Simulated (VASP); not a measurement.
# Ge (Cmce) in VASP: single point with PBE

Aim: the single point of Ge with PBE.

Program: VASP 6.6.1. These are calculated values, not measurements. Logs are shortened: lines on timing, memory, paths and dates and some standing lists are left out, and cuts for length are marked.

### 1 The cell of the first run

Symmetry: Cmce, No. 64, orthorhombic system. The conventional cell has a = 5.045 Å, b = 8.359 Å, c = 4.067 Å, α = 90.00°, β = 90.00°, γ = 90.00°. Within 3.5 Å of Ge (site symmetry m) lie 7 Ge at 2.64 to 3.22 Å.

### 2 Single point, PBE

Input file INCAR:

```
ALGO = Fast ; EDIFF = 1E-6
ENCUT = 520 ; GGA = PE
ISIF = 2 ; ISMEAR = 0
LASPH = True ; LCHARG = False
LREAL = False ; LWAVE = False
NBANDS = 36 ; NELM = 60
PREC = Accurate ; SIGMA = 0.1
```

Input file KPOINTS:

```
k-points
0
Gamma
  10 10 10
```

Input file POSCAR:

```
Ge
1.0
    2.5226739250     -4.1793087189      0.0000000000
    2.5226739250      4.1793087189      0.0000000000
    0.0000000000      0.0000000000      4.0672865512
Ge
4
Direct
    0.1493060392      0.8506939608      0.1320995023
    0.6493060392      0.3506939608      0.3679004977
    0.8506939608      0.1493060392      0.8679004977
    0.3506939608      0.6493060392      0.6320995023
```

Potentials or basis: VASP PAW PBE potentials, release 64 (Ge_d).

Run with:

```sh
> cat potpaw_PBE.64/Ge_d/POTCAR > POTCAR
> mpirun -np 1 vasp_std > vasp.out
```

OUTCAR:

```text
EDIFF = 1E-6
   ENCUT = 520
   GGA = PE
   ISIF = 2
   ISMEAR = 0
   LASPH = True
   LREAL = False
   NELM = 60
   PREC = Accurate

 ion  position               nearest neighbor table
   1  0.149  0.851  0.132-   4 2.64   4 2.64   2 2.70   2 2.70   3 2.72
   2  0.649  0.351  0.368-   3 2.64   3 2.64   1 2.70   1 2.70   4 2.72
   3  0.851  0.149  0.868-   2 2.64   2 2.64   4 2.70   4 2.70   1 2.72
   4  0.351  0.649  0.632-   1 2.64   1 2.64   3 2.70   3 2.70   2 2.72

  LATTYP: Found a base centered orthorhombic cell.
 ALAT       =     5.0453478500
 B/A-ratio  =     1.6566979495
 C/A-ratio  =     0.8061459134

  Lattice vectors:

 A1 = (   2.5226739250,  -4.1793087189,   0.0000000000)
 A2 = (   2.5226739250,   4.1793087189,   0.0000000000)
 A3 = (   0.0000000000,   0.0000000000,   4.0672865512)

Analysis of symmetry for initial positions (statically):
=====================================================================
 Subroutine PRICEL returns:
 Original cell was already a primitive cell.

 Routine SETGRP: Setting up the symmetry group for a
 base centered orthorhombic supercell.

 Subroutine GETGRP returns: Found  8 space group operations
 (whereof  4 operations were pure point group operations)
 out of a pool of  8 trial point group operations.

The static configuration has the point symmetry C_2h.
 The point group associated with its full space group is D_2h.

Analysis of symmetry for dynamics (positions and initial velocities):
=====================================================================
 Subroutine PRICEL returns:
 Original cell was already a primitive cell.

 Routine SETGRP: Setting up the symmetry group for a
 base centered orthorhombic supercell.

 Subroutine GETGRP returns: Found  8 space group operations
 (whereof  4 operations were pure point group operations)
 out of a pool of  8 trial point group operations.

The dynamic configuration has the point symmetry C_2h.
 The point group associated with its full space group is D_2h.

 Subroutine INISYM returns: Found  8 space group operations
 (whereof  4 operations are pure point group operations),
 and found     1 'primitive' translations

----------------------------------------------------------------------------------------

                                     Primitive cell

  volume of cell :      85.7631

  direct lattice vectors                    reciprocal lattice vectors
     2.522673925 -4.179308719  0.000000000     0.198202390 -0.119637010  0.000000000
     2.522673925  4.179308719  0.000000000     0.198202390  0.119637010  0.000000000
     0.000000000  0.000000000  4.067286551     0.000000000  0.000000000  0.245864162

  length of vectors
     4.881649834  4.881649834  4.067286551     0.231510694  0.231510694  0.245864162

  position of ions in fractional coordinates (direct lattice)
     0.149306039  0.850693961  0.132099502
     0.649306039  0.350693961  0.367900498
     0.850693961  0.149306039  0.867900498
     0.350693961  0.649306039  0.632099502

  ion indices of the primitive-cell ions
   primitive index   ion index
                 1           1
                 2           2
                 3           3
                 4           4

----------------------------------------------------------------------------------------

 KPOINTS: k-points

Automatic generation of k-mesh.
 Grid dimensions read from file:
 generate k-points for:   10   10   10

 Generating k-lattice:

  Cartesian coordinates                     Fractional coordinates (reciprocal lattice)
     0.019820239 -0.011963701  0.000000000     0.100000000 -0.000000000  0.000000000
     0.019820239  0.011963701  0.000000000    -0.000000000  0.100000000  0.000000000
     0.000000000  0.000000000  0.024586416     0.000000000  0.000000000  0.100000000

  Length of vectors
     0.023151069  0.023151069  0.024586416

  Shift w.r.t. Gamma in fractional coordinates (k-lattice)
     0.000000000  0.000000000  0.000000000

 Subroutine IBZKPT returns following result:
 ===========================================

 Found    186 irreducible k-points:

 Following reciprocal coordinates:
            Coordinates               Weight
  0.000000  0.000000  0.000000      1.000000
  0.100000  0.000000  0.000000      4.000000
  0.200000  0.000000  0.000000      4.000000
  0.300000 -0.000000  0.000000      4.000000
  0.400000  0.000000  0.000000      4.000000
  0.500000  0.000000  0.000000      2.000000
[... 16 lines left out ...]
  0.300000  0.300000  0.000000      2.000000
  0.400000  0.300000  0.000000      4.000000
 [... further k-points ...]
   k-points           NKPTS =    186   k-points in BZ     NKDIM =    186   number of bands    NBANDS=     36
   number of dos      NEDOS =    301   number of ions     NIONS =      4
   total plane-waves  NPLWV =  38880
   dimension x,y,z NGX =    36 NGY =   36 NGZ =   30
   dimension x,y,z NGXF=    72 NGYF=   72 NGZF=   60
   ions per type =               4
   NGX,Y,Z   is equivalent  to a cutoff of  12.26, 12.26, 12.26 a.u.
   NGXF,Y,Z  is equivalent  to a cutoff of  24.52, 24.52, 24.52 a.u.
 SYSTEM =  unknown system
   PREC   = accura    normal or accurate (medium, high low for compatibility)
   ISTART =      0    job   : 0-new  1-cont  2-samecut
   ICHARG =      2    charge: 1-file 2-atom 10-const
   ISPIN  =      1    spin polarized calculation?
   LNONCOLLINEAR =      F non collinear calculations
   LSORBIT =      F    spin-orbit coupling
   LASPH  =      T    aspherical Exc in radial PAW
   ENCUT  =  520.0 eV  38.22 Ry    6.18 a.u.   9.08  9.08  7.56*2*pi/ulx,y,z
   NELM   =     60;   NELMIN=  2; NELMDL= -5     # of ELM steps
   EDIFF  = 0.1E-05   stopping-criterion for ELM
   LREAL  =      F    real-space projection
   EDIFFG = 0.1E-04   stopping-criterion for IOM
   NSW    =      0    number of steps for IOM
   IBRION =     -1    ionic relax: 0-MD 1-quasi-New 2-CG
   NFREE  =      0    steps in history (QN), initial steepest desc. (CG)
   ISIF   =      2    stress and relaxation
   ISYM   =      2    0-nonsym 1-usesym 2-fastsym
   POTIM  = 0.5000    time-step for ionic-motion
   TEBEG  =    0.0;   TEEND  =   0.0 temperature during run
   PSTRESS=    0.0 pullay stress
   NELECT =      56.0000    total number of electrons
   NUPDOWN=      -1.0000    fix difference up-down
   EMIN   =  10.00;   EMAX   =-10.00  energy-range for DOS
   EFERMI =   0.00;   METHOD = LEGACY
   ISMEAR =     0;   SIGMA  =   0.10  broadening in eV -4-tet -1-fermi 0-gaus
   EFERMI_NEDOS =   21; number of points for ismear=-14 and -15
   IALGO  =     68    algorithm
   IMIX   =      4    mixing-type and parameters
     AMIX     =   0.40;   BMIX     =  1.00
     AMIX_MAG =   1.60;   BMIX_MAG =  1.00
  volume/ion in A,a.u.               =      21.44       144.69
  Fermi-wavevector in a.u.,A,eV,Ry     =   1.420269  2.683920 27.445198  2.017165
  Thomas-Fermi vector in A             =   2.541202
   LORBIT       =      0    0 simple, 1 ext, 2 COOP (PROOUT), +10 PAW based schemes
   GGA     = PE    functional components
   LHFCALC =     F    Hartree Fock is set to
   AEXX    =    0.0000 exact exchange contribution
   IVDW    =     0    specifies the selected vdW correction
   LEPSILON=     F    determine dielectric tensor
   LRPA    =     F    only Hartree local field effects (RPA)
 non-spin polarized calculation
 RMM-DIIS sequential band-by-band and
 Gauss-broadening in eV      SIGMA  =   0.10
  energy-cutoff  :      520.00
  volume of cell :       85.76
 maximum number of plane-waves:      2338
   NGX = 19   NGY = 19   NGZ = 15

 number of electron      55.9999968 magnetization

 Free energy of the ion-electron system (eV)
  ---------------------------------------------------
  ext. energy  EPLUGINS =         0.00000000
  ---------------------------------------------------
  free energy    TOTEN  =       -16.99525409 eV

  energy without entropy =      -16.98528573  energy(sigma->0) =      -16.99026991

 E-fermi :   5.2761     XC(G=0): -10.4693

 val. band max:        5.2733190605   @ k =   0.3000  -0.0000   0.0000
 cond. band min:       5.2774496082   @ k =   0.4000   0.3000   0.5000
 fundamental gap:      0.0041305477
 Fermi energy:         5.2761065058

 k-point     1 :       0.0000    0.0000    0.0000
  band No.  band energies     occupation
      1     -19.3770      2.00000
      2     -19.3673      2.00000
      3     -19.3575      2.00000
      4     -19.3090      2.00000
      5     -19.2915      2.00000
      6     -19.2810      2.00000
[... 28 lines left out ...]
     35      10.9305      0.00000
     36      11.9392      0.00000

 k-point     2 :       0.1000    0.0000    0.0000
  band No.  band energies     occupation
      1     -19.3761      2.00000
      2     -19.3669      2.00000
      3     -19.3565      2.00000
      4     -19.3085      2.00000
      5     -19.2919      2.00000
      6     -19.2895      2.00000
[... 28 lines left out ...]
     35      11.2597      0.00000
     36      11.7940      0.00000

 k-point     3 :       0.2000    0.0000    0.0000
  band No.  band energies     occupation
      1     -19.3732      2.00000
      2     -19.3656      2.00000
      3     -19.3537      2.00000
      4     -19.3072      2.00000
      5     -19.3051      2.00000
      6     -19.2976      2.00000
[... 28 lines left out ...]
     35      11.2663      0.00000
     36      11.8857      0.00000
[... 742 lines left out ...]
 k-point    23 :       0.3000    0.3000    0.0000
  band No.  band energies     occupation
      1     -19.3750      2.00000
      2     -19.3446      2.00000
      3     -19.3359      2.00000
      4     -19.3343      2.00000
      5     -19.3339      2.00000
      6     -19.3190      2.00000
[... 28 lines left out ...]
     35      10.7828      0.00000
     36      11.7379      0.00000

 k-point    24 :       0.4000    0.3000    0.0000
  band No.  band energies     occupation
      1     -19.3754      2.00000
      2     -19.3435      2.00000
      3     -19.3401      2.00000
      4     -19.3366      2.00000
      5     -19.3194      2.00000
      6     -19.3126      2.00000
[... 28 lines left out ...]
     35      11.2192      0.00000
     36      11.8456      0.00000

 [... further k-points ...]

------------------------ aborting loop because EDIFF is reached ----------------------------------------

  FORCE on cell =-STRESS in cart. coord.  units (eV):
  Direction    XX          YY          ZZ          XY          YZ          ZX
  --------------------------------------------------------------------------------------
  -------------------------------------------------------------------------------------
  Total       -0.0514758     -0.0519015     -0.0387622      0.0000000      0.0000000      0.0000000
  in kB       -0.9616413     -0.9695942     -0.7241342      0.0000000      0.0000000      0.0000000
  external PRESSURE =      -0.8851232 kB  Pullay stress =       0.0000000 kB

 VOLUME and BASIS-vectors are now :
 -----------------------------------------------------------------------------
  energy-cutoff  :      520.00
  volume of cell :       85.76
      direct lattice vectors                 reciprocal lattice vectors
     2.522673925 -4.179308719  0.000000000     0.198202390 -0.119637010  0.000000000
     2.522673925  4.179308719  0.000000000     0.198202390  0.119637010  0.000000000
     0.000000000  0.000000000  4.067286551     0.000000000  0.000000000  0.245864162

 POSITION                                       TOTAL-FORCE (eV/Angst)
 -----------------------------------------------------------------------------------
      2.52267      2.93132      0.53729         0.000000     -0.003316     -0.000015
      2.52267     -1.24799      1.49636         0.000000     -0.003316      0.000015
      2.52267     -2.93132      3.53000         0.000000      0.003316      0.000015
      2.52267      1.24799      2.57093         0.000000      0.003316     -0.000015
 -----------------------------------------------------------------------------------
    total drift:                               -0.000000     -0.000000      0.000000

  FREE ENERGIE OF THE ION-ELECTRON SYSTEM (eV)
  ---------------------------------------------------
  free  energy   TOTEN  =       -16.9952540895 eV

  energy  without entropy=      -16.9852857279  energy(sigma->0) =      -16.99026991
```

Run time: 9.4 min. Hardware: 1 thread of Oxide Virtual Turin-like, shared host; peak memory 0.45 GiB.

Results:

| Item | Value |
| --- | --- |
| Free energy | -16.9953 eV |
| Pressure | -0.1 GPa |
| Largest force | 0.003 eV/Å |
| Band gap on the k mesh | zero (bands 28 and 29 overlap by 1.74 eV) |

Forces on the atoms (eV/Å):
```
Ge   0.000 -0.003  0.000
Ge   0.000 -0.003  0.000
Ge   0.000  0.003  0.000
Ge   0.000  0.003  0.000
```

Levels at points of the mesh, in eV from the Fermi level:
| k point | band 26 | band 27 | band 28 | band 29 | band 30 | band 31 |
| --- | --- | --- | --- | --- | --- | --- |
| (0.00, 0.00, 0.00) | -3.05 | -1.93 | -1.32 | -0.58 | 3.27 | 3.93 |
| (0.50, 0.00, 0.00) | -1.82 | 0.06 | 0.06 | 1.14 | 1.14 | 3.20 |
| (0.50, 0.50, 0.00) | -1.58 | -0.46 | -0.16 | 0.41 | 0.55 | 2.54 |
| (0.00, 0.00, 0.50) | -2.42 | -2.11 | -2.11 | -0.66 | -0.66 | 1.48 |
| (0.50, 0.00, 0.50) | -3.12 | -1.99 | -1.99 | 3.36 | 3.36 | 3.38 |
| (0.50, 0.50, 0.50) | -3.90 | -3.02 | -3.02 | 2.99 | 2.99 | 4.42 |
